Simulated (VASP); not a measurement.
A run of VASP 6.6.1:

The input INCAR:

```
SYSTEM = InP
PREC = Accurate ; ENCUT = 500
EDIFF = 1E-6 ; ISMEAR = 0
SIGMA = 0.01 ; LREAL = .False.
LASPH = .True. ; NELM = 120
ALGO = Normal ; ISIF = 2
LWAVE = .False. ; LCHARG = .True.
GGA = PE ; LELF = .True.
LVHAR = .True. ; NBANDS = 16
GGA_COMPAT = .False.
```

KPOINTS

```
Automatic mesh
0
Gamma
  4 4 4
  0 0 0
```

Contents of POSCAR:

```
InP
1.0
    0.0451933442      2.9538133435      2.9538133435
    2.9538133435      0.0451933442      2.9538133435
    2.9990066877      2.9990066877      0.0000000000
In P
1 1
Direct
    0.0025243361      0.0025243361     -0.0025243361
    0.2474756639      0.2474756639      0.2525243361
```

Potentials or basis: VASP PAW PBE potentials, release 64 (In_d, P).

The run is started by

```console
$ cat potpaw_PBE.64/In_d/POTCAR potpaw_PBE.64/P/POTCAR > POTCAR
$ mpirun -np 1 vasp_std > vasp.out
```

Hardware: 1 thread of AMD EPYC 7R13, on a shared host.

Problem. Estimate the wall time of this run.

Solution. Run time: 34 s on 1 thread of AMD EPYC 7R13, on a shared host, peak memory 0.14 GiB. Counts: scf iterations 12, k points 18.
